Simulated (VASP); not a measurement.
Wanted: the native input for a VASP 6.6.1 run.

```yaml
Task: single point
Functional: PBEsol
Potentials_or_basis: VASP PAW PBE potentials, release 64 (Co, Si)
Cutoff: 520 eV
k_mesh: 16 × 16 × 16
Occupations: gaussian, width 0.15 eV
Spin: no spin polarisation
Dipole_correction: no
Further_INCAR_settings: ALGO = Normal; EDIFF = 1e-06; NBANDS = 16
```

The structure of CoSi2 lies in POSCAR:

```
CoSi2
1.0
    0.0000000000      2.6164101624      2.6164101624
    2.6562539720     -0.0398438096      2.6562539720
    2.6562539720      2.6562539720     -0.0398438096
Co Si
1 2
Direct
    0.0000000000      0.0000000000      0.0000000000
    0.2500000000      0.2500000000      0.2500000000
    0.7500000000      0.7500000000      0.7500000000
```

This cell differs from its parent crystal: strain -0.0300 x Voigt [0, 0, 0, 1, 0, 0].

The input as run:

INCAR

```
ALGO = Normal
EDIFF = 1E-6
ENCUT = 520
GGA = PS
ISIF = 2
ISMEAR = 0
LASPH = True
LCHARG = False
LREAL = False
LWAVE = False
NBANDS = 16
NELM = 100
PREC = Accurate
SIGMA = 0.15
```

KPOINTS

```
k-points
0
Gamma
  16 16 16
```

Potentials or basis: VASP PAW PBE potentials, release 64 (Co, Si).

Command:

```console
$ cat potpaw_PBE.64/Co/POTCAR potpaw_PBE.64/Si/POTCAR > POTCAR
$ mpirun -np 1 vasp_std > vasp.out
```

It gave:

```
Pressure               : 0.2 GPa
Largest force          : 0.286 eV/Å
Band gap on the k mesh : zero (an odd number of electrons rules out a gap without spin polarisation)
```

Caveat: the cell differs from its parent crystal (strain -0.0300 x Voigt [0, 0, 0, 1, 0, 0]); the PAW data sets were made with another functional, which shifts forces and pressure a little; an odd number of electrons without spin polarisation forces a metal; a magnetic or distorted state may lie lower.

Run time: 2.3 min on 1 thread of Intel(R) Xeon(R) 6975P-C (Granite Rapids), with other jobs on the host, peak memory 0.45 GiB.
